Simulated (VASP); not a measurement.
# Ni3Ge (P4/mmm) in VASP: notebook

The runs below take Ni3Ge through single point, with PBEsol.

Program: VASP 6.6.1. These are calculated values, not measurements. Logs are shortened: lines on timing, memory, paths and dates and some standing lists are left out, and cuts for length are marked.

**1. The cell of the first run**

Symmetry: P4/mmm, No. 123, tetragonal system. Conventional cell: a = 3.507 Å, b = 3.507 Å, c = 3.578 Å, α = 90.00°, β = 90.00°, γ = 90.00°. Ni (site symmetry mmm) has 8 Ni at 2.48 to 2.51 Å and 4 Ge at 2.51 Å within 3.3 Å. Within 3.3 Å of Ni (site symmetry 4/mmm) lie 4 Ge at 2.48 Å and 8 Ni at 2.51 Å. Ge (site symmetry 4/mmm) has 12 Ni at 2.48 to 2.51 Å within 3.3 Å.

**2. Single point, PBEsol (uniaxial strain along a: +1.5 %, then relaxed in part)**

File INCAR:

```
PREC = Accurate
ENCUT = 520
EDIFF = 1E-7
ISMEAR = 0
SIGMA = 0.1
LREAL = F
LASPH = T
NELM = 60
ALGO = Fast
ISIF = 2
LWAVE = F
LCHARG = T
GGA = PS
LELF = T
LVHAR = T
NBANDS = 30
```

File KPOINTS:

```
Automatic mesh
0
Gamma
  14 14 14
```

File POSCAR:

```
Ni3Ge
1.0
    3.5777879895      0.0000000000      0.0000000000
    0.0000000000      3.5071845812      0.0000000000
    0.0000000000      0.0000000000      3.5071845812
Ni Ge
3 1
Direct
    0.5000000000      0.0000000000      0.5000000000
    0.0000000000      0.5000000000      0.5000000000
    0.5000000000      0.5000000000      0.0000000000
    0.0000000000      0.0000000000      0.0000000000
```

Potentials or basis: VASP PAW PBE potentials, release 64 (Ni, Ge_d).

The run is started by

```
> cat potpaw_PBE.64/Ni/POTCAR potpaw_PBE.64/Ge_d/POTCAR > POTCAR
> mpirun -np 1 vasp_std > vasp.out
```

OUTCAR:

```text
PREC = Accurate
   ENCUT = 520
   EDIFF = 1E-7
   ISMEAR = 0
   LREAL = F
   LASPH = T
   NELM = 60
   ISIF = 2
   GGA = PS

 ion  position               nearest neighbor table
   1  0.500  0.000  0.500-   3 2.48   3 2.48   3 2.48   3 2.48   4 2.51   2 2.51   4 2.51   2 2.51
                             2 2.51   4 2.51   4 2.51   2 2.51
   2  0.000  0.500  0.500-   4 2.48   4 2.48   4 2.48   4 2.48   3 2.51   1 2.51   1 2.51   3 2.51
                             1 2.51   3 2.51   3 2.51   1 2.51
   3  0.500  0.500  0.000-   1 2.48   1 2.48   1 2.48   1 2.48   2 2.51   4 2.51   4 2.51   2 2.51
                             2 2.51   4 2.51   2 2.51   4 2.51
   4  0.000  0.000  0.000-   2 2.48   2 2.48   2 2.48   2 2.48   1 2.51   3 2.51   3 2.51   1 2.51
                             1 2.51   3 2.51   1 2.51   3 2.51

  LATTYP: Found a simple tetragonal cell.
 ALAT       =     3.5071845812
 C/A-ratio  =     1.0201310786

  Lattice vectors:

 A1 = (   0.0000000000,   3.5071845812,   0.0000000000)
 A2 = (   0.0000000000,   0.0000000000,   3.5071845812)
 A3 = (   3.5777879895,   0.0000000000,   0.0000000000)

Analysis of symmetry for initial positions (statically):
=====================================================================
 Subroutine PRICEL returns:
 Original cell was already a primitive cell.

 Routine SETGRP: Setting up the symmetry group for a
 simple tetragonal supercell.

 Subroutine GETGRP returns: Found 16 space group operations
 (whereof 16 operations were pure point group operations)
 out of a pool of 16 trial point group operations.

The static configuration has the point symmetry D_4h.

Analysis of symmetry for dynamics (positions and initial velocities):
=====================================================================
 Subroutine PRICEL returns:
 Original cell was already a primitive cell.

 Routine SETGRP: Setting up the symmetry group for a
 simple tetragonal supercell.

 Subroutine GETGRP returns: Found 16 space group operations
 (whereof 16 operations were pure point group operations)
 out of a pool of 16 trial point group operations.

The dynamic configuration has the point symmetry D_4h.

 Subroutine INISYM returns: Found 16 space group operations
 (whereof 16 operations are pure point group operations),
 and found     1 'primitive' translations

----------------------------------------------------------------------------------------

                                     Primitive cell

  volume of cell :      44.0080

  direct lattice vectors                    reciprocal lattice vectors
     3.577787989  0.000000000  0.000000000     0.279502308  0.000000000  0.000000000
     0.000000000  3.507184581  0.000000000     0.000000000  0.285128991  0.000000000
     0.000000000  0.000000000  3.507184581     0.000000000  0.000000000  0.285128991

  length of vectors
     3.577787989  3.507184581  3.507184581     0.279502308  0.285128991  0.285128991

  position of ions in fractional coordinates (direct lattice)
     0.500000000  0.000000000  0.500000000
     0.000000000  0.500000000  0.500000000
     0.500000000  0.500000000  0.000000000
     0.000000000  0.000000000  0.000000000

  ion indices of the primitive-cell ions
   primitive index   ion index
                 1           1
                 2           2
                 3           3
                 4           4

----------------------------------------------------------------------------------------

 KPOINTS: Automatic mesh

Automatic generation of k-mesh.
 Grid dimensions read from file:
 generate k-points for:   14   14   14

 Generating k-lattice:

  Cartesian coordinates                     Fractional coordinates (reciprocal lattice)
     0.019964451  0.000000000  0.000000000     0.071428571  0.000000000  0.000000000
     0.000000000  0.020366356  0.000000000     0.000000000  0.071428571  0.000000000
     0.000000000  0.000000000  0.020366356     0.000000000  0.000000000  0.071428571

  Length of vectors
     0.019964451  0.020366356  0.020366356

  Shift w.r.t. Gamma in fractional coordinates (k-lattice)
     0.000000000  0.000000000  0.000000000

 Subroutine IBZKPT returns following result:
 ===========================================

 Found    288 irreducible k-points:

 Following reciprocal coordinates:
            Coordinates               Weight
  0.000000  0.000000  0.000000      1.000000
  0.071429  0.000000  0.000000      2.000000
  0.142857  0.000000  0.000000      2.000000
  0.214286  0.000000  0.000000      2.000000
  0.285714  0.000000  0.000000      2.000000
  0.357143  0.000000  0.000000      2.000000
[... 16 lines left out ...]
  0.428571  0.142857  0.000000      8.000000
  0.500000  0.142857  0.000000      4.000000
 [... further k-points ...]
   k-points           NKPTS =    288   k-points in BZ     NKDIM =    288   number of bands    NBANDS=     30
   number of dos      NEDOS =    301   number of ions     NIONS =      4
   total plane-waves  NPLWV =  21952
   dimension x,y,z NGX =    28 NGY =   28 NGZ =   28
   dimension x,y,z NGXF=    56 NGYF=   56 NGZF=   56
   ions per type =               3   1
   NGX,Y,Z   is equivalent  to a cutoff of  13.01, 13.27, 13.27 a.u.
   NGXF,Y,Z  is equivalent  to a cutoff of  26.02, 26.54, 26.54 a.u.
 SYSTEM =  unknown system
   PREC   = accura    normal or accurate (medium, high low for compatibility)
   ISTART =      0    job   : 0-new  1-cont  2-samecut
   ICHARG =      2    charge: 1-file 2-atom 10-const
   ISPIN  =      1    spin polarized calculation?
   LNONCOLLINEAR =      F non collinear calculations
   LSORBIT =      F    spin-orbit coupling
   LASPH  =      T    aspherical Exc in radial PAW
   ENCUT  =  520.0 eV  38.22 Ry    6.18 a.u.   6.65  6.52  6.52*2*pi/ulx,y,z
   NELM   =     60;   NELMIN=  2; NELMDL= -5     # of ELM steps
   EDIFF  = 0.1E-06   stopping-criterion for ELM
   LREAL  =      F    real-space projection
   EDIFFG = 0.1E-05   stopping-criterion for IOM
   NSW    =      0    number of steps for IOM
   IBRION =     -1    ionic relax: 0-MD 1-quasi-New 2-CG
   NFREE  =      0    steps in history (QN), initial steepest desc. (CG)
   ISIF   =      2    stress and relaxation
   ISYM   =      2    0-nonsym 1-usesym 2-fastsym
   POTIM  = 0.5000    time-step for ionic-motion
   TEBEG  =    0.0;   TEEND  =   0.0 temperature during run
   PSTRESS=    0.0 pullay stress
   NELECT =      44.0000    total number of electrons
   NUPDOWN=      -1.0000    fix difference up-down
   EMIN   =  10.00;   EMAX   =-10.00  energy-range for DOS
   EFERMI =   0.00;   METHOD = LEGACY
   ISMEAR =     0;   SIGMA  =   0.10  broadening in eV -4-tet -1-fermi 0-gaus
   EFERMI_NEDOS =   21; number of points for ismear=-14 and -15
   IALGO  =     68    algorithm
   IMIX   =      4    mixing-type and parameters
     AMIX     =   0.40;   BMIX     =  1.00
     AMIX_MAG =   1.60;   BMIX_MAG =  1.00
  volume/ion in A,a.u.               =      11.00        74.25
  Fermi-wavevector in a.u.,A,eV,Ry     =   1.636999  3.093480 36.460431  2.679766
  Thomas-Fermi vector in A             =   2.728212
   LORBIT       =      0    0 simple, 1 ext, 2 COOP (PROOUT), +10 PAW based schemes
   GGA     = PS    functional components
   LHFCALC =     F    Hartree Fock is set to
   AEXX    =    0.0000 exact exchange contribution
   IVDW    =     0    specifies the selected vdW correction
   LEPSILON=     F    determine dielectric tensor
   LRPA    =     F    only Hartree local field effects (RPA)
 non-spin polarized calculation
 RMM-DIIS sequential band-by-band and
 Gauss-broadening in eV      SIGMA  =   0.10
  energy-cutoff  :      520.00
  volume of cell :       44.01
 maximum number of plane-waves:      1209
 NGX is ok and might be reduce to    28

 number of electron      43.9999982 magnetization

 Free energy of the ion-electron system (eV)
  ---------------------------------------------------
  ext. energy  EPLUGINS =         0.00000000
  ---------------------------------------------------
  free energy    TOTEN  =       -24.73915646 eV

  energy without entropy =      -24.72948213  energy(sigma->0) =      -24.73431929

 E-fermi :  10.1919     XC(G=0): -13.6487

 val. band max:       10.1917732619   @ k =   0.0000   0.2857   0.0000
 cond. band min:      10.1920344164   @ k =   0.0000   0.3571   0.0000
 fundamental gap:      0.0002611545
 Fermi energy:        10.1919266528

 k-point     1 :       0.0000    0.0000    0.0000
  band No.  band energies     occupation
      1     -14.3932      2.00000
      2     -14.3908      2.00000
      3     -14.3800      2.00000
      4     -14.3758      2.00000
      5     -14.3758      2.00000
      6      -2.3641      2.00000
[... 22 lines left out ...]
     29      20.7737      0.00000
     30      20.7737      0.00000

 k-point     2 :       0.0714    0.0000    0.0000
  band No.  band energies     occupation
      1     -14.3930      2.00000
      2     -14.3897      2.00000
      3     -14.3800      2.00000
      4     -14.3758      2.00000
      5     -14.3758      2.00000
      6      -2.3082      2.00000
[... 22 lines left out ...]
     29      20.6166      0.00000
     30      20.6166      0.00000

 k-point     3 :       0.1429    0.0000    0.0000
  band No.  band energies     occupation
      1     -14.3925      2.00000
      2     -14.3863      2.00000
      3     -14.3798      2.00000
      4     -14.3758      2.00000
      5     -14.3758      2.00000
      6      -2.1425      2.00000
[... 22 lines left out ...]
     29      20.0853      0.00000
     30      20.0855      0.00000

 k-point     4 :       0.2143    0.0000    0.0000
  band No.  band energies     occupation
      1     -14.3916      2.00000
      2     -14.3816      2.00000
      3     -14.3796      2.00000
      4     -14.3758      2.00000
      5     -14.3758      2.00000
      6      -1.8742      2.00000
[... 22 lines left out ...]
     29      19.2318      0.00000
     30      19.9623      0.00000

 k-point     5 :       0.2857    0.0000    0.0000
  band No.  band energies     occupation
      1     -14.3907      2.00000
      2     -14.3793      2.00000
      3     -14.3762      2.00000
      4     -14.3758      2.00000
      5     -14.3758      2.00000
      6      -1.5194      2.00000
[... 22 lines left out ...]
     29      18.4375      0.00000
     30      21.0072      0.00000
[... 526 lines left out ...]
     29      19.5141      0.00000
     30      21.2666      0.00000

 k-point    22 :       0.3571    0.1429    0.0000
  band No.  band energies     occupation
      1     -14.3864      2.00000
      2     -14.3793      2.00000
      3     -14.3777      2.00000
      4     -14.3756      2.00000
      5     -14.3693      2.00000
      6      -0.9077      2.00000
[... 22 lines left out ...]
     29      19.3365      0.00000
     30      22.2841      0.00000

 k-point    23 :       0.4286    0.1429    0.0000
  band No.  band energies     occupation
      1     -14.3858      2.00000
      2     -14.3792      2.00000
      3     -14.3781      2.00000
      4     -14.3756      2.00000
      5     -14.3661      2.00000
      6      -0.5498      2.00000
[... 22 lines left out ...]
     29      19.0916      0.00000
     30      22.1505      0.00000

 k-point    24 :       0.5000    0.1429    0.0000
  band No.  band energies     occupation
      1     -14.3856      2.00000
      2     -14.3791      2.00000
      3     -14.3782      2.00000
      4     -14.3756      2.00000
      5     -14.3650      2.00000
      6      -0.3913      2.00000
[... 22 lines left out ...]
     29      18.9949      0.00000
     30      22.0402      0.00000

 [... further k-points ...]
[... 5 lines left out ...]
  --------------------------------------------------------------------------------------
  -------------------------------------------------------------------------------------
  Total       -0.7618943      0.0519460      0.0519460     -0.0000000      0.0000000      0.0000000
  in kB      -27.7378935      1.8911701      1.8911701     -0.0000000      0.0000000      0.0000000
  external PRESSURE =      -7.9851844 kB  Pullay stress =       0.0000000 kB

 VOLUME and BASIS-vectors are now :
 -----------------------------------------------------------------------------
  energy-cutoff  :      520.00
  volume of cell :       44.01
      direct lattice vectors                 reciprocal lattice vectors
     3.577787989  0.000000000  0.000000000     0.279502308  0.000000000  0.000000000
     0.000000000  3.507184581  0.000000000     0.000000000  0.285128991  0.000000000
     0.000000000  0.000000000  3.507184581     0.000000000  0.000000000  0.285128991

 POSITION                                       TOTAL-FORCE (eV/Angst)
 -----------------------------------------------------------------------------------
      1.78889      0.00000      1.75359         0.000000      0.000000      0.000000
      0.00000      1.75359      1.75359         0.000000      0.000000      0.000000
      1.78889      1.75359      0.00000         0.000000      0.000000      0.000000
      0.00000      0.00000      0.00000         0.000000      0.000000      0.000000
 -----------------------------------------------------------------------------------
    total drift:                                0.000000      0.000000      0.000000

  FREE ENERGIE OF THE ION-ELECTRON SYSTEM (eV)
  ---------------------------------------------------
  free  energy   TOTEN  =       -24.7391564573 eV

  energy  without entropy=      -24.7294821325  energy(sigma->0) =      -24.73431929
```

Run time: 3.5 min. Hardware: 1 thread of Intel Xeon 6975P-C (Granite Rapids), shared host; peak memory 0.41 GiB.

Results:

```yaml
Free_energy: -24.7392 eV
Pressure: -0.8 GPa
Band_gap_on_the_k_mesh: zero (bands 22 and 23 overlap by 0.28 eV)
```

Levels at points of the mesh, in eV from the Fermi level:
```
           k point  band 19  band 20  band 21  band 22  band 23  band 24  band 25  band 26
(0.00, 0.00, 0.00)    -0.64    -0.53    -0.29     0.00     0.00     0.08     3.95     6.76
(0.50, 0.00, 0.00)    -1.25    -1.15    -0.49     0.08     3.57     3.57     4.80     5.84
(0.00, 0.50, 0.00)    -1.21    -1.14    -0.56     0.00     3.52     3.78     4.59     5.55
(0.50, 0.50, 0.00)    -1.21    -1.13    -0.95    -0.95     0.61     0.61     5.77     6.57
(0.00, 0.50, 0.50)    -1.18    -1.07    -0.94    -0.90     0.67     0.67     5.61     6.25
(0.50, 0.50, 0.50)    -1.22    -1.12    -0.52    -0.23    -0.19    -0.19     0.70     4.15
```

Caveat: the cell differs from its parent crystal (uniaxial strain along a: +1.5 %, then relaxed in part); the PAW data sets were made with another functional, which shifts forces and pressure a little. Spin polarisation is off, so any magnetic state and its effect on volume and gap are missing.

(Continued in part 2 of 2.)
